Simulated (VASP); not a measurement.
# Fe (Fd-3m) in VASP: notebook

Fe is run at these levels: r2SCAN; tasks: single point.

Everything below comes from runs of VASP 6.6.1. Logs are shortened: lines on timing, memory, paths and dates and some standing lists are left out, and cuts for length are marked.

**1. The cell of the first run**

It takes space group Fd-3m (No. 227, cubic). Conventional cell: a = 4.937 Å, b = 4.937 Å, c = 4.937 Å, α = 90.00°, β = 90.00°, γ = 90.00°. Within 2.8 Å of Fe (site symmetry -43m) lie 4 Fe at 2.14 Å.

**2. Single point, r2SCAN (volume scaled by 1.08)**

POSCAR

```
Fe
1.0
    0.0000000000      2.4684855099      2.4684855099
    2.4684855099      0.0000000000      2.4684855099
    2.4684855099      2.4684855099      0.0000000000
Fe
2
Direct
    0.1250000000      0.1250000000      0.1250000000
    0.8750000000      0.8750000000      0.8750000000
```

INCAR.step1

```
  PREC = Accurate
  ENCUT = 520
  ISMEAR = -1
  SIGMA = 0.1
  LREAL = False
  LASPH = True
  NELM = 80
  NBANDS = 15
  GGA = PE
  ALGO = Normal
  EDIFF = 1E-4
  LWAVE = True
  LCHARG = False
```

INCAR.step2

```
  PREC = Accurate
  ENCUT = 520
  EDIFF = 1E-6
  ISMEAR = -1
  SIGMA = 0.1
  LREAL = False
  LASPH = True
  NELM = 80
  ALGO = Normal
  ISIF = 2
  LWAVE = False
  LCHARG = True
  METAGGA = R2SCAN
  LMIXTAU = True
  LELF = True
  LVHAR = True
  NBANDS = 15
  ISTART = 1
```

KPOINTS

```
Automatic mesh
0
Gamma
  13 13 13
```

Potentials or basis: VASP PAW PBE potentials, release 64 (Fe).

Run with:

```sh
cat potpaw_PBE.64/Fe/POTCAR > POTCAR
cp INCAR.step1 INCAR
mpirun -np 1 vasp_std > vasp.out
cp INCAR.step2 INCAR
mpirun -np 1 vasp_std > vasp.out
```

OUTCAR:

```text
PREC = Accurate
   ENCUT = 520
   EDIFF = 1E-6
   ISMEAR = -1
   LREAL = False
   LASPH = True
   NELM = 80
   ISIF = 2
   METAGGA = R2SCAN
   ISTART = 1

 ion  position               nearest neighbor table
   1  0.125  0.125  0.125-   2 2.14   2 2.14   2 2.14   2 2.14
   2  0.875  0.875  0.875-   1 2.14   1 2.14   1 2.14   1 2.14

  LATTYP: Found a face centered cubic cell.
 ALAT       =     4.9369710198

  Lattice vectors:

 A1 = (   0.0000000000,   2.4684855099,   2.4684855099)
 A2 = (   2.4684855099,   0.0000000000,   2.4684855099)
 A3 = (   2.4684855099,   2.4684855099,   0.0000000000)

Analysis of symmetry for initial positions (statically):
=====================================================================
 Subroutine PRICEL returns:
 Original cell was already a primitive cell.

 Routine SETGRP: Setting up the symmetry group for a
 face centered cubic supercell.

 Subroutine GETGRP returns: Found 48 space group operations
 (whereof 12 operations were pure point group operations)
 out of a pool of 48 trial point group operations.

The static configuration has the point symmetry D_3d.
 The point group associated with its full space group is O_h .

Analysis of symmetry for dynamics (positions and initial velocities):
=====================================================================
 Subroutine PRICEL returns:
 Original cell was already a primitive cell.

 Routine SETGRP: Setting up the symmetry group for a
 face centered cubic supercell.

 Subroutine GETGRP returns: Found 48 space group operations
 (whereof 12 operations were pure point group operations)
 out of a pool of 48 trial point group operations.

The dynamic configuration has the point symmetry D_3d.
 The point group associated with its full space group is O_h .

 Subroutine INISYM returns: Found 48 space group operations
 (whereof 12 operations are pure point group operations),
 and found     1 'primitive' translations

----------------------------------------------------------------------------------------

                                     Primitive cell

  volume of cell :      30.0830

  direct lattice vectors                    reciprocal lattice vectors
     0.000000000  2.468485510  2.468485510    -0.202553346  0.202553346  0.202553346
     2.468485510  0.000000000  2.468485510     0.202553346 -0.202553346  0.202553346
     2.468485510  2.468485510  0.000000000     0.202553346  0.202553346 -0.202553346

  length of vectors
     3.490965687  3.490965687  3.490965687     0.350832687  0.350832687  0.350832687

  position of ions in fractional coordinates (direct lattice)
     0.125000000  0.125000000  0.125000000
     0.875000000  0.875000000  0.875000000

  ion indices of the primitive-cell ions
   primitive index   ion index
                 1           1
                 2           2

----------------------------------------------------------------------------------------

 KPOINTS: Automatic mesh

Automatic generation of k-mesh.
 Grid dimensions read from file:
 generate k-points for:   13   13   13

 Generating k-lattice:

  Cartesian coordinates                     Fractional coordinates (reciprocal lattice)
    -0.015581027  0.015581027  0.015581027     0.076923077  0.000000000  0.000000000
     0.015581027 -0.015581027  0.015581027     0.000000000  0.076923077  0.000000000
     0.015581027  0.015581027 -0.015581027     0.000000000  0.000000000  0.076923077

  Length of vectors
     0.026987130  0.026987130  0.026987130

  Shift w.r.t. Gamma in fractional coordinates (k-lattice)
     0.000000000  0.000000000  0.000000000

 Subroutine IBZKPT returns following result:
 ===========================================

 Found     84 irreducible k-points:

 Following reciprocal coordinates:
            Coordinates               Weight
  0.000000  0.000000  0.000000      1.000000
  0.076923  0.000000  0.000000      8.000000
  0.153846  0.000000  0.000000      8.000000
  0.230769  0.000000  0.000000      8.000000
  0.307692  0.000000  0.000000      8.000000
  0.384615  0.000000  0.000000      8.000000
[... 16 lines left out ...]
  0.384615  0.153846  0.000000     24.000000
  0.461538  0.153846  0.000000     24.000000
 [... further k-points ...]
   k-points           NKPTS =     84   k-points in BZ     NKDIM =     84   number of bands    NBANDS=     15
   number of dos      NEDOS =    301   number of ions     NIONS =      2
   total plane-waves  NPLWV =  21952
   dimension x,y,z NGX =    28 NGY =   28 NGZ =   28
   dimension x,y,z NGXF=    56 NGYF=   56 NGZF=   56
   ions per type =               2
   NGX,Y,Z   is equivalent  to a cutoff of  13.33, 13.33, 13.33 a.u.
   NGXF,Y,Z  is equivalent  to a cutoff of  26.67, 26.67, 26.67 a.u.
 SYSTEM =  unknown system
   PREC   = accura    normal or accurate (medium, high low for compatibility)
   ISTART =      1    job   : 0-new  1-cont  2-samecut
   ICHARG =      0    charge: 1-file 2-atom 10-const
   ISPIN  =      1    spin polarized calculation?
   LNONCOLLINEAR =      F non collinear calculations
   LSORBIT =      F    spin-orbit coupling
   LASPH  =      T    aspherical Exc in radial PAW
   ENCUT  =  520.0 eV  38.22 Ry    6.18 a.u.   6.49  6.49  6.49*2*pi/ulx,y,z
   NELM   =     80;   NELMIN=  2; NELMDL=  0     # of ELM steps
   EDIFF  = 0.1E-05   stopping-criterion for ELM
   LREAL  =      F    real-space projection
[... 7 lines left out ...]
   TEBEG  =    0.0;   TEEND  =   0.0 temperature during run
   PSTRESS=    0.0 pullay stress
   NELECT =      16.0000    total number of electrons
   NUPDOWN=      -1.0000    fix difference up-down
   EMIN   =  10.00;   EMAX   =-10.00  energy-range for DOS
   EFERMI =   0.00;   METHOD = LEGACY
   ISMEAR =    -1;   SIGMA  =   0.10  broadening in eV -4-tet -1-fermi 0-gaus
   EFERMI_NEDOS =   21; number of points for ismear=-14 and -15
   IALGO  =     38    algorithm
   IMIX   =      4    mixing-type and parameters
     AMIX     =   0.40;   BMIX     =  1.00
     AMIX_MAG =   1.60;   BMIX_MAG =  1.00
  volume/ion in A,a.u.               =      15.04       101.51
  Fermi-wavevector in a.u.,A,eV,Ry     =   1.326399  2.506531 23.937203  1.759335
  Thomas-Fermi vector in A             =   2.455789
   LORBIT       =      0    0 simple, 1 ext, 2 COOP (PROOUT), +10 PAW based schemes
   METAGGA = R2SCAN    functional components
   LHFCALC =     F    Hartree Fock is set to
   AEXX    =    0.0000 exact exchange contribution
   IVDW    =     0    specifies the selected vdW correction
   LEPSILON=     F    determine dielectric tensor
   LRPA    =     F    only Hartree local field effects (RPA)
 non-spin polarized calculation
  energy-cutoff  :      520.00
  volume of cell :       30.08
 maximum number of plane-waves:       869
 NGX is ok and might be reduce to    28
   NGX = 13   NGY = 13   NGZ = 13

 number of electron      15.9999992 magnetization

 Free energy of the ion-electron system (eV)
  ---------------------------------------------------
  ext. energy  EPLUGINS =         0.00000000
  ---------------------------------------------------
  free energy    TOTEN  =       -24.99163973 eV

  energy without entropy =      -24.90694811  energy(sigma->0) =      -24.94929392

 E-fermi :   3.1928     XC(G=0): -12.0759

 val. band max:        3.1921171139   @ k =  -0.1538   0.1538   0.0000
 cond. band min:       3.1979958112   @ k =   0.4615   0.3077   0.0769
 fundamental gap:      0.0058786973
 Fermi energy:         3.1928196717

 k-point     1 :       0.0000    0.0000    0.0000
  band No.  band energies     occupation
      1      -3.5566      2.00000
      2       0.4733      2.00000
      3       0.4733      2.00000
      4       0.6818      2.00000
      5       0.6818      2.00000
      6       0.6818      2.00000
      7       2.8308      1.94782
      8       2.8308      1.94782
      9       2.8308      1.94782
     10       4.3768      0.00001
     11       4.3768      0.00001
     12      17.5871      0.00000
     13      17.5871      0.00000
     14      17.5872      0.00000
     15      17.8289      0.00000

 k-point     2 :       0.0769    0.0000    0.0000
  band No.  band energies     occupation
      1      -3.4335      2.00000
      2       0.3883      2.00000
      3       0.3883      2.00000
      4       0.6904      2.00000
      5       0.7996      2.00000
      6       0.7996      2.00000
      7       2.7653      1.97257
      8       2.8204      1.95286
      9       2.8204      1.95286
     10       4.3771      0.00001
     11       4.3771      0.00001
     12      15.3322      0.00000
     13      16.7252      0.00000
     14      16.7252      0.00000
     15      18.6042      0.00000

 k-point     3 :       0.1538    0.0000    0.0000
  band No.  band energies     occupation
      1      -3.0714      2.00000
      2       0.2970      2.00000
      3       0.2971      2.00000
      4       0.7223      2.00000
      5       0.9697      2.00000
      6       0.9698      2.00000
      7       2.5776      1.99575
      8       2.8096      1.95762
      9       2.8096      1.95761
     10       4.3731      0.00001
     11       4.3731      0.00001
     12      12.9141      0.00000
     13      15.8875      0.00000
     14      15.8875      0.00000
     15      18.0913      0.00000
[... 343 lines left out ...]
 k-point    23 :       0.3846    0.1538    0.0000
  band No.  band energies     occupation
      1      -1.1347      2.00000
      2      -0.0883      2.00000
      3       0.7328      2.00000
      4       0.8110      2.00000
      5       0.9265      2.00000
      6       1.3834      2.00000
      7       1.7797      2.00000
      8       3.1137      1.37624
      9       3.3340      0.39195
     10       3.9672      0.00087
     11       4.5147      0.00000
     12       8.0806      0.00000
     13      12.1356      0.00000
     14      12.9605      0.00000
     15      15.4561      0.00000

 k-point    24 :       0.4615    0.1538    0.0000
  band No.  band energies     occupation
      1      -0.4408      2.00000
      2      -0.0325      2.00000
      3       0.6748      2.00000
      4       0.7422      2.00000
      5       0.9620      2.00000
      6       1.3159      2.00000
      7       1.9299      1.99999
      8       3.2865      0.56309
      9       3.3053      0.49012
     10       4.0843      0.00027
     11       4.4394      0.00001
     12       6.4772      0.00000
     13      12.0618      0.00000
     14      12.1474      0.00000
     15      15.4229      0.00000

 [... further k-points ...]
[... 5 lines left out ...]
  --------------------------------------------------------------------------------------
  -------------------------------------------------------------------------------------
  Total       -2.2006711     -2.2006711     -2.2006711      0.0000000     -0.0000000     -0.0000000
  in kB     -117.2044153   -117.2044153   -117.2044153      0.0000000     -0.0000000     -0.0000000
  external PRESSURE =    -117.2044153 kB  Pullay stress =       0.0000000 kB

 VOLUME and BASIS-vectors are now :
 -----------------------------------------------------------------------------
  energy-cutoff  :      520.00
  volume of cell :       30.08
      direct lattice vectors                 reciprocal lattice vectors
     0.000000000  2.468485510  2.468485510    -0.202553346  0.202553346  0.202553346
     2.468485510  0.000000000  2.468485510     0.202553346 -0.202553346  0.202553346
     2.468485510  2.468485510  0.000000000     0.202553346  0.202553346 -0.202553346

 POSITION                                       TOTAL-FORCE (eV/Angst)
 -----------------------------------------------------------------------------------
      0.61712      0.61712      0.61712         0.000000      0.000000     -0.000000
      4.31985      4.31985      4.31985        -0.000000     -0.000000      0.000000
 -----------------------------------------------------------------------------------
    total drift:                                0.000000     -0.000000     -0.000000

  FREE ENERGIE OF THE ION-ELECTRON SYSTEM (eV)
  ---------------------------------------------------
  free  energy   TOTEN  =       -24.9916397288 eV

  energy  without entropy=      -24.9069481071  energy(sigma->0) =      -24.94929392
```

It took 1.7 min on 1 thread of Intel Xeon 6975P-C (Granite Rapids), shared host; peak memory 0.17 GiB.

Results:

```
Free energy            : -24.9916 eV
Pressure               : -11.7 GPa
Band gap on the k mesh : zero (band 8 reaches 3.57 eV, above the bottom of band 9 at 2.81 eV)
```

Caveat: the PAW data sets were made with another functional, which shifts forces and pressure a little; the run has no spin polarisation. Spin polarisation is off, so any magnetic state and its effect on volume and gap are missing.

**3. Single point, r2SCAN (volume scaled by 1.12)**

POSCAR

```
Fe
1.0
    0.0000000000      2.4985919589      2.4985919589
    2.4985919589      0.0000000000      2.4985919589
    2.4985919589      2.4985919589      0.0000000000
Fe
2
Direct
    0.1250000000      0.1250000000      0.1250000000
    0.8750000000      0.8750000000      0.8750000000
```

INCAR.step1

```
SYSTEM = Fe
ALGO     = Normal         ! electronic algorithm
EDIFF    = 1E-4           ! SCF threshold, eV
ENCUT    = 520            ! plane-wave cutoff, eV
GGA      = PE             ! functional
ISMEAR   = -1             ! smearing method
LASPH    = .TRUE.         ! aspherical terms in the spheres
LCHARG   = .FALSE.        ! write CHGCAR
LREAL    = .FALSE.        ! projectors in reciprocal space
LWAVE    = .TRUE.         ! write WAVECAR
NBANDS   = 15             ! bands
NELM     = 100            ! most SCF steps
PREC     = Accurate       ! precision mode
SIGMA    = 0.1            ! smearing width, eV
```

INCAR.step2

```
SYSTEM = Fe
ALGO     = Normal         ! electronic algorithm
EDIFF    = 1E-6           ! SCF threshold, eV
ENCUT    = 520            ! plane-wave cutoff, eV
ISIF     = 2              ! what is computed and relaxed
ISMEAR   = -1             ! smearing method
ISTART   = 1            
LASPH    = .TRUE.         ! aspherical terms in the spheres
LCHARG   = .FALSE.        ! write CHGCAR
LMIXTAU  = .TRUE.       
LREAL    = .FALSE.        ! projectors in reciprocal space
LWAVE    = .FALSE.        ! write WAVECAR
METAGGA  = R2SCAN         ! meta-GGA
NBANDS   = 15             ! bands
NELM     = 100            ! most SCF steps
PREC     = Accurate       ! precision mode
SIGMA    = 0.1            ! smearing width, eV
```

KPOINTS

```
k-points
0
G
  13 13 13
  0 0 0
```

Potentials or basis: VASP PAW PBE potentials, release 64 (Fe).

Run with:

```sh
cat potpaw_PBE.64/Fe/POTCAR > POTCAR
cp INCAR.step1 INCAR
mpirun -np 1 vasp_std > vasp.out
cp INCAR.step2 INCAR
mpirun -np 1 vasp_std > vasp.out
```

OUTCAR:

```text
SYSTEM = Fe
   EDIFF = 1E-6
   ENCUT = 520
   ISIF = 2
   ISMEAR = -1
   ISTART = 1
   LASPH = .TRUE.
   LREAL = .FALSE.
   METAGGA = R2SCAN
   NELM = 100
   PREC = Accurate

 ion  position               nearest neighbor table
   1  0.125  0.125  0.125-   2 2.16   2 2.16   2 2.16   2 2.16
   2  0.875  0.875  0.875-   1 2.16   1 2.16   1 2.16   1 2.16

  LATTYP: Found a face centered cubic cell.
 ALAT       =     4.9971839178

  Lattice vectors:

 A1 = (   0.0000000000,   2.4985919589,   2.4985919589)
 A2 = (   2.4985919589,   0.0000000000,   2.4985919589)
 A3 = (   2.4985919589,   2.4985919589,   0.0000000000)

Analysis of symmetry for initial positions (statically):
=====================================================================
 Subroutine PRICEL returns:
 Original cell was already a primitive cell.

 Routine SETGRP: Setting up the symmetry group for a
 face centered cubic supercell.

 Subroutine GETGRP returns: Found 48 space group operations
 (whereof 12 operations were pure point group operations)
 out of a pool of 48 trial point group operations.

The static configuration has the point symmetry D_3d.
 The point group associated with its full space group is O_h .

Analysis of symmetry for dynamics (positions and initial velocities):
[... 168 lines left out ...]
      1      -3.6739      2.00000
      2       0.3137      2.00000
      3       0.3137      2.00000
      4       0.4915      2.00000
      5       0.4915      2.00000
      6       0.4915      2.00000
      7       2.5596      1.93699
      8       2.5596      1.93699
      9       2.5597      1.93699
     10       4.0174      0.00003
     11       4.0174      0.00003
     12      16.9109      0.00000
     13      16.9109      0.00000
     14      16.9110      0.00000
[... 401 lines left out ...]
      2      -0.1674      2.00000
      3       0.4946      2.00000
      4       0.5451      2.00000
      5       0.7780      2.00000
      6       1.0918      2.00000
      7       1.6922      1.99999
      8       2.9835      0.61466
      9       3.0162      0.48451
     10       3.7489      0.00042
     11       4.0850      0.00001
     12       6.0549      0.00000
     13      11.5043      0.00000
     14      11.6026      0.00000
     15      14.8831      0.00000

 [... further k-points ...]
[... 5 lines left out ...]
  --------------------------------------------------------------------------------------
  -------------------------------------------------------------------------------------
  Total       -3.0302413     -3.0302413     -3.0302413      0.0000000      0.0000000      0.0000000
  in kB     -155.6222826   -155.6222826   -155.6222826      0.0000000      0.0000000      0.0000000
  external PRESSURE =    -155.6222826 kB  Pullay stress =       0.0000000 kB

 VOLUME and BASIS-vectors are now :
 -----------------------------------------------------------------------------
  energy-cutoff  :      520.00
  volume of cell :       31.20
      direct lattice vectors                 reciprocal lattice vectors
     0.000000000  2.498591959  2.498591959    -0.200112707  0.200112707  0.200112707
     2.498591959  0.000000000  2.498591959     0.200112707 -0.200112707  0.200112707
     2.498591959  2.498591959  0.000000000     0.200112707  0.200112707 -0.200112707

 POSITION                                       TOTAL-FORCE (eV/Angst)
 -----------------------------------------------------------------------------------
      0.62465      0.62465      0.62465         0.000000      0.000000      0.000000
      4.37254      4.37254      4.37254        -0.000000     -0.000000     -0.000000
 -----------------------------------------------------------------------------------
    total drift:                                0.000000     -0.000000     -0.000000

  FREE ENERGIE OF THE ION-ELECTRON SYSTEM (eV)
  ---------------------------------------------------
  free  energy   TOTEN  =       -24.8960111236 eV

  energy  without entropy=      -24.8074987061  energy(sigma->0) =      -24.85175491
```

Run time: 95 s. Hardware: 1 thread of Intel Xeon 6975P-C (Granite Rapids), shared host; peak memory 0.17 GiB.

Results:

```yaml
Free_energy: -24.8960 eV
Pressure: -15.6 GPa
Band_gap_on_the_k_mesh: zero (band 8 reaches 3.25 eV, above the bottom of band 9 at 2.54 eV)
```

Caveat: the PAW data sets were made with another functional, which shifts forces and pressure a little; the run has no spin polarisation. Spin polarisation is off, so any magnetic state and its effect on volume and gap are missing.

(Part 1 of 2 ends here.)
